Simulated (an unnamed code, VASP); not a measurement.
## Two plane-wave programs on Ge

File INCAR:

```
SYSTEM = Ge
ALGO = Normal
EDIFF = 1E-7
ENCUT = 520
GGA = PE
ISIF = 2
ISMEAR = 0
LASPH = .TRUE.
LCHARG = .FALSE.
LREAL = .FALSE.
LWAVE = .FALSE.
NBANDS = 36
NELM = 80
PREC = Accurate
SIGMA = 0.1
```

KPOINTS

```
k-points
0
G
  6 6 6
  0 0 0
```

File POSCAR:

```
Ge
1.0
   -1.9953225600      1.9953225600      6.9119999000
    1.9953225600     -1.9953225600      6.9119999000
    1.9953225600      1.9953225600     -6.9119999000
Ge
4
Direct
    0.0833333400      0.0833333400      0.0000000000
    0.8333333400      0.3333333400      0.5000000000
    0.9166666600      0.9166666600      0.0000000000
    0.6666666600      0.1666666600      0.5000000000
```

Input for the unnamed code:

```yaml
crystal:
  lattice:
    - [-1.99532256, 1.99532256, 6.9119999]
    - [1.99532256, -1.99532256, 6.9119999]
    - [1.99532256, 1.99532256, -6.9119999]
  atoms:
    - { symbol: Ge, position: [0.08333334, 0.08333334, 0.0] }
    - { symbol: Ge, position: [0.83333334, 0.33333334, 0.5] }
    - { symbol: Ge, position: [0.91666666, 0.91666666, 0.0] }
    - { symbol: Ge, position: [0.66666666, 0.16666666, 0.5] }
basis:
  ecutwfc: 420
kpoints:
  mp_grid: { grid: [6, 6, 6] }
hamiltonian:
  xc: pbe
scf:
  occupations: { method: gaussian, width: 0.1 }
  lower_state_search: "off"
output:
  forces: true
  stress: true
  eigenvalues: true
```

Alike in both runs: task single point; functional PBE; k mesh 6 × 6 × 6; occupations gaussian, width 0.1 eV; no spin polarisation.

|  | VASP | unnamed code |
| --- | --- | --- |
| version | VASP 6.6.1 | unnamed code |
| potentials or method | VASP PAW PBE potentials, release 64 (Ge_d) | scalar-relativistic, plane waves, PAW |
| plane-wave cutoff (eV) | 520 | 420 |
| valence electrons in the cell | 56 | 56 |

|  | VASP | unnamed code | unnamed code less VASP |
| --- | --- | --- | --- |
| gap on the k mesh at the Fermi level (eV) | none | none | - |
| pressure (GPa) | 5.8 | 5.9 | +0.11 |
| traceless stress, the component that is largest in VASP (GPa) | 5.82 | 5.85 | +0.031 |
| rms of the force components (eV/Å) | 0.261 | 0.259 | -0.0020 |

Atom by atom the forces differ by 0.002 eV/Å (rms over components). A gap of «none» marks a metal or a gap that the smearing closes.

The k mesh is coarse, so the values compare programs but aren't converged.

Run times:

- unnamed code: 12 s of wall time on 1 thread of an Intel Xeon at 2.5 GHz (Skylake/Cascade Lake), started by `dft run input.yaml --threads 1 --pin off --max-ram 2560MiB --backend cpu --events-out ev --progress --plain --runs-dir out`.

Each run was timed once on a shared host, so it is rough. A run may also have computed things that aren't shown. The unnamed code was a development build.
